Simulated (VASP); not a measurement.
# MgS (F-43m) in VASP: further runs

The runs below take MgS through single point, with PBEsol.

Program: VASP 6.6.1. These are calculated values, not measurements. Logs are shortened: lines on timing, memory, paths and dates and some standing lists are left out, and cuts for length are marked.

### Step 1. The cell of the first run

The structure is cubic, space group F-43m (No. 216). Conventional cell: a = 5.651 Å, b = 5.651 Å, c = 5.651 Å, α = 90.00°, β = 90.00°, γ = 90.00°. Within 3.2 Å of Mg (site symmetry -43m) lie 4 S at 2.45 Å. Within 3.2 Å of S (site symmetry -43m) lie 4 Mg at 2.45 Å.

### Step 2. Single point, PBEsol

INCAR

```
PREC     = Accurate       # precision mode
ENCUT    = 600            # plane-wave cutoff, eV
EDIFF    = 1E-6           # SCF threshold, eV
ISMEAR   = 0              # smearing method
SIGMA    = 0.01           # smearing width, eV
LREAL    = F              # projectors in reciprocal space
LASPH    = T              # aspherical terms in the spheres
NELM     = 120            # most SCF steps
ALGO     = Normal         # electronic algorithm
ISIF     = 2              # what is computed and relaxed
LWAVE    = F              # write WAVECAR
LCHARG   = T              # write CHGCAR
GGA      = PS             # functional
LELF     = T              # ELF
LVHAR    = T            
NBANDS   = 11             # bands
GGA_COMPAT= F
```

KPOINTS

```
regular mesh
0
Gamma
  10 10 10
```

POSCAR

```
MgS
1.0
    0.0000000000      2.8256322245      2.8256322245
    2.8256322245      0.0000000000      2.8256322245
    2.8256322245      2.8256322245      0.0000000000
Mg S
1 1
Direct
    0.0000000000      0.0000000000      0.0000000000
    0.2500000000      0.2500000000      0.2500000000
```

Potentials or basis: VASP PAW PBE potentials, release 64 (Mg, S).

Started as:

```bash
$ cat potpaw_PBE.64/Mg/POTCAR potpaw_PBE.64/S/POTCAR > POTCAR
$ mpirun -np 1 vasp_std > vasp.out
```

OUTCAR:

```text
PREC = Accurate
   ENCUT = 600
   EDIFF = 1E-6
   ISMEAR = 0
   LREAL = F
   LASPH = T
   NELM = 120
   ISIF = 2
   GGA = PS

 ion  position               nearest neighbor table
   1  0.000  0.000  0.000-   2 2.45   2 2.45   2 2.45   2 2.45
   2  0.250  0.250  0.250-   1 2.45   1 2.45   1 2.45   1 2.45

  LATTYP: Found a face centered cubic cell.
 ALAT       =     5.6512644490

  Lattice vectors:

 A1 = (   0.0000000000,   2.8256322245,   2.8256322245)
 A2 = (   2.8256322245,   0.0000000000,   2.8256322245)
 A3 = (   2.8256322245,   2.8256322245,   0.0000000000)

Analysis of symmetry for initial positions (statically):
=====================================================================
 Subroutine PRICEL returns:
 Original cell was already a primitive cell.

 Routine SETGRP: Setting up the symmetry group for a
 face centered cubic supercell.

 Subroutine GETGRP returns: Found 24 space group operations
 (whereof 24 operations were pure point group operations)
 out of a pool of 48 trial point group operations.

The static configuration has the point symmetry T_d .

Analysis of symmetry for dynamics (positions and initial velocities):
=====================================================================
 Subroutine PRICEL returns:
 Original cell was already a primitive cell.

 Routine SETGRP: Setting up the symmetry group for a
 face centered cubic supercell.

 Subroutine GETGRP returns: Found 24 space group operations
 (whereof 24 operations were pure point group operations)
 out of a pool of 48 trial point group operations.

The dynamic configuration has the point symmetry T_d .

 Subroutine INISYM returns: Found 24 space group operations
 (whereof 24 operations are pure point group operations),
 and found     1 'primitive' translations

----------------------------------------------------------------------------------------

                                     Primitive cell

  volume of cell :      45.1208

  direct lattice vectors                    reciprocal lattice vectors
     0.000000000  2.825632225  2.825632225    -0.176951549  0.176951549  0.176951549
     2.825632225  0.000000000  2.825632225     0.176951549 -0.176951549  0.176951549
     2.825632225  2.825632225  0.000000000     0.176951549  0.176951549 -0.176951549

  length of vectors
     3.996047414  3.996047414  3.996047414     0.306489074  0.306489074  0.306489074

  position of ions in fractional coordinates (direct lattice)
     0.000000000  0.000000000  0.000000000
     0.250000000  0.250000000  0.250000000

  ion indices of the primitive-cell ions
   primitive index   ion index
                 1           1
                 2           2

----------------------------------------------------------------------------------------

 KPOINTS: regular mesh

Automatic generation of k-mesh.
 Grid dimensions read from file:
 generate k-points for:   10   10   10

 Generating k-lattice:

  Cartesian coordinates                     Fractional coordinates (reciprocal lattice)
    -0.017695155  0.017695155  0.017695155     0.100000000  0.000000000  0.000000000
     0.017695155 -0.017695155  0.017695155     0.000000000  0.100000000  0.000000000
     0.017695155  0.017695155 -0.017695155     0.000000000  0.000000000  0.100000000

  Length of vectors
     0.030648907  0.030648907  0.030648907

  Shift w.r.t. Gamma in fractional coordinates (k-lattice)
     0.000000000  0.000000000  0.000000000

 Subroutine IBZKPT returns following result:
 ===========================================

 Found     47 irreducible k-points:

 Following reciprocal coordinates:
            Coordinates               Weight
  0.000000  0.000000  0.000000      1.000000
  0.100000  0.000000  0.000000      8.000000
  0.200000  0.000000  0.000000      8.000000
  0.300000  0.000000  0.000000      8.000000
  0.400000  0.000000  0.000000      8.000000
  0.500000  0.000000  0.000000      4.000000
[... 16 lines left out ...]
  0.300000  0.300000  0.000000      6.000000
  0.400000  0.300000  0.000000     24.000000
 [... further k-points ...]
   k-points           NKPTS =     47   k-points in BZ     NKDIM =     47   number of bands    NBANDS=     11
   number of dos      NEDOS =    301   number of ions     NIONS =      2
   total plane-waves  NPLWV =  32768
   dimension x,y,z NGX =    32 NGY =   32 NGZ =   32
   dimension x,y,z NGXF=    64 NGYF=   64 NGZF=   64
   ions per type =               1   1
   NGX,Y,Z   is equivalent  to a cutoff of  13.31, 13.31, 13.31 a.u.
   NGXF,Y,Z  is equivalent  to a cutoff of  26.63, 26.63, 26.63 a.u.
 SYSTEM =  unknown system
   PREC   = accura    normal or accurate (medium, high low for compatibility)
   ISTART =      0    job   : 0-new  1-cont  2-samecut
   ICHARG =      2    charge: 1-file 2-atom 10-const
   ISPIN  =      1    spin polarized calculation?
   LNONCOLLINEAR =      F non collinear calculations
   LSORBIT =      F    spin-orbit coupling
   LASPH  =      T    aspherical Exc in radial PAW
   ENCUT  =  600.0 eV  44.10 Ry    6.64 a.u.   7.98  7.98  7.98*2*pi/ulx,y,z
   NELM   =    120;   NELMIN=  2; NELMDL= -5     # of ELM steps
   EDIFF  = 0.1E-05   stopping-criterion for ELM
   LREAL  =      F    real-space projection
   EDIFFG = 0.1E-04   stopping-criterion for IOM
   NSW    =      0    number of steps for IOM
   IBRION =     -1    ionic relax: 0-MD 1-quasi-New 2-CG
   NFREE  =      0    steps in history (QN), initial steepest desc. (CG)
   ISIF   =      2    stress and relaxation
   ISYM   =      2    0-nonsym 1-usesym 2-fastsym
   POTIM  = 0.5000    time-step for ionic-motion
   TEBEG  =    0.0;   TEEND  =   0.0 temperature during run
   PSTRESS=    0.0 pullay stress
   NELECT =       8.0000    total number of electrons
   NUPDOWN=      -1.0000    fix difference up-down
   EMIN   =  10.00;   EMAX   =-10.00  energy-range for DOS
   EFERMI =   0.00;   METHOD = LEGACY
   ISMEAR =     0;   SIGMA  =   0.01  broadening in eV -4-tet -1-fermi 0-gaus
   EFERMI_NEDOS =   21; number of points for ismear=-14 and -15
   IALGO  =     38    algorithm
   IMIX   =      4    mixing-type and parameters
     AMIX     =   0.40;   BMIX     =  1.00
     AMIX_MAG =   1.60;   BMIX_MAG =  1.00
  volume/ion in A,a.u.               =      22.56       152.25
  Fermi-wavevector in a.u.,A,eV,Ry     =   0.919699  1.737980 11.508445  0.845847
  Thomas-Fermi vector in A             =   2.044922
   LORBIT       =      0    0 simple, 1 ext, 2 COOP (PROOUT), +10 PAW based schemes
   GGA     = PS    functional components
   LHFCALC =     F    Hartree Fock is set to
   AEXX    =    0.0000 exact exchange contribution
   IVDW    =     0    specifies the selected vdW correction
   LEPSILON=     F    determine dielectric tensor
   LRPA    =     F    only Hartree local field effects (RPA)
 non-spin polarized calculation
 Gauss-broadening in eV      SIGMA  =   0.01
  energy-cutoff  :      600.00
  volume of cell :       45.12
 maximum number of plane-waves:      1524
   NGX = 15   NGY = 15   NGZ = 15

 number of electron       8.0000000 magnetization

 Free energy of the ion-electron system (eV)
  ---------------------------------------------------
  ext. energy  EPLUGINS =         0.00000000
  ---------------------------------------------------
  free energy    TOTEN  =        -8.91810101 eV

  energy without entropy =       -8.91810101  energy(sigma->0) =       -8.91810101

 E-fermi :   1.1057     XC(G=0):  -8.5985

 val. band max:        1.0361145262   @ k =   0.0000   0.0000   0.0000
 cond. band min:       4.3596993096   @ k =   0.0000   0.0000   0.0000
 fundamental gap:      3.3235847834
 Fermi energy:         1.1056778933

 k-point     1 :       0.0000    0.0000    0.0000
  band No.  band energies     occupation
      1     -10.2517      2.00000
      2       1.0361      2.00000
      3       1.0361      2.00000
      4       1.0361      2.00000
      5       4.3597      0.00000
      6       8.9232      0.00000
      7       8.9232      0.00000
      8       8.9232      0.00000
      9      11.8316      0.00000
     10      11.8316      0.00000
     11      14.6289      0.00000

 k-point     2 :       0.1000    0.0000    0.0000
  band No.  band energies     occupation
      1     -10.1936      2.00000
      2       0.5517      2.00000
      3       1.0005      2.00000
      4       1.0005      2.00000
      5       4.8314      0.00000
      6       8.7826      0.00000
      7       9.0480      0.00000
      8       9.0480      0.00000
      9      11.4718      0.00000
     10      11.4718      0.00000
     11      14.1857      0.00000

 k-point     3 :       0.2000    0.0000    0.0000
  band No.  band energies     occupation
      1     -10.0341      2.00000
      2      -0.3911      2.00000
      3       0.9115      2.00000
      4       0.9115      2.00000
      5       5.6278      0.00000
      6       8.6558      0.00000
      7       9.1949      0.00000
      8       9.1949      0.00000
      9      11.2046      0.00000
     10      11.2046      0.00000
     11      13.3940      0.00000

 k-point     4 :       0.3000    0.0000    0.0000
  band No.  band energies     occupation
      1      -9.8193      2.00000
      2      -1.2954      2.00000
      3       0.8093      2.00000
      4       0.8093      2.00000
      5       6.0391      0.00000
      6       8.9434      0.00000
      7       8.9869      0.00000
      8       8.9869      0.00000
      9      11.8163      0.00000
     10      11.8163      0.00000
     11      12.9880      0.00000

 k-point     5 :       0.4000    0.0000    0.0000
  band No.  band energies     occupation
      1      -9.6278      2.00000
      2      -1.9346      2.00000
      3       0.7321      2.00000
      4       0.7321      2.00000
      5       6.0748      0.00000
      6       8.6991      0.00000
      7       8.6991      0.00000
      8       9.3513      0.00000
      9      13.0669      0.00000
     10      13.0669      0.00000
     11      13.2845      0.00000
[... 211 lines left out ...]
 k-point    21 :      -0.3000    0.2000    0.0000
  band No.  band energies     occupation
      1      -9.5670      2.00000
      2      -1.5602      2.00000
      3      -0.2470      2.00000
      4       0.6848      2.00000
      5       7.2186      0.00000
      6       7.6598      0.00000
      7       9.1728      0.00000
      8       9.4757      0.00000
      9      11.3013      0.00000
     10      14.2111      0.00000
     11      15.0612      0.00000

 k-point    22 :      -0.2000    0.2000    0.0000
  band No.  band energies     occupation
      1      -9.7470      2.00000
      2      -1.1494      2.00000
      3       0.0513      2.00000
      4       0.8424      2.00000
      5       6.9583      0.00000
      6       8.0862      0.00000
      7       8.6825      0.00000
      8       9.5465      0.00000
      9      10.4060      0.00000
     10      13.5722      0.00000
     11      15.1619      0.00000

 k-point    23 :       0.3000    0.3000    0.0000
  band No.  band energies     occupation
      1      -9.6779      2.00000
      2      -1.1168      2.00000
      3       0.2987      2.00000
      4       0.2987      2.00000
      5       5.7833      0.00000
      6       7.1931      0.00000
      7       9.7893      0.00000
      8      11.0403      0.00000
      9      11.0403      0.00000
     10      13.3267      0.00000
     11      16.7434      0.00000

 k-point    24 :       0.4000    0.3000    0.0000
  band No.  band energies     occupation
      1      -9.5280      2.00000
      2      -1.4430      2.00000
      3       0.0445      2.00000
      4       0.1984      2.00000
      5       5.5930      0.00000
      6       7.1663      0.00000
      7      10.0060      0.00000
      8      11.2385      0.00000
      9      12.0586      0.00000
     10      14.1747      0.00000
     11      15.9657      0.00000

 [... further k-points ...]

------------------------ aborting loop because EDIFF is reached ----------------------------------------

  FORCE on cell =-STRESS in cart. coord.  units (eV):
  Direction    XX          YY          ZZ          XY          YZ          ZX
  --------------------------------------------------------------------------------------
  -------------------------------------------------------------------------------------
  Total       -0.0157409     -0.0157409     -0.0157409      0.0000000      0.0000000     -0.0000000
  in kB       -0.5589379     -0.5589379     -0.5589379      0.0000000      0.0000000     -0.0000000
  external PRESSURE =      -0.5589379 kB  Pullay stress =       0.0000000 kB

 VOLUME and BASIS-vectors are now :
 -----------------------------------------------------------------------------
  energy-cutoff  :      600.00
  volume of cell :       45.12
      direct lattice vectors                 reciprocal lattice vectors
     0.000000000  2.825632225  2.825632225    -0.176951549  0.176951549  0.176951549
     2.825632225  0.000000000  2.825632225     0.176951549 -0.176951549  0.176951549
     2.825632225  2.825632225  0.000000000     0.176951549  0.176951549 -0.176951549

 POSITION                                       TOTAL-FORCE (eV/Angst)
 -----------------------------------------------------------------------------------
      0.00000      0.00000      0.00000         0.000000     -0.000000      0.000000
      1.41282      1.41282      1.41282        -0.000000      0.000000     -0.000000
 -----------------------------------------------------------------------------------
    total drift:                               -0.000000     -0.000000     -0.000000

  FREE ENERGIE OF THE ION-ELECTRON SYSTEM (eV)
  ---------------------------------------------------
  free  energy   TOTEN  =        -8.9181010141 eV

  energy  without entropy=       -8.9181010141  energy(sigma->0) =       -8.91810101
```

Run time: 27 s. Hardware: 1 thread of Intel Xeon 8481C, shared host; peak memory 0.18 GiB.

What came out:

* Free energy: -8.9181 eV
* Pressure: -0.1 GPa
* Band gap on the k mesh: 3.32 eV

Caveat: the PAW data sets were made with another functional, which shifts forces and pressure a little. A k mesh can miss the band edges.

[end of part 1 of 2]
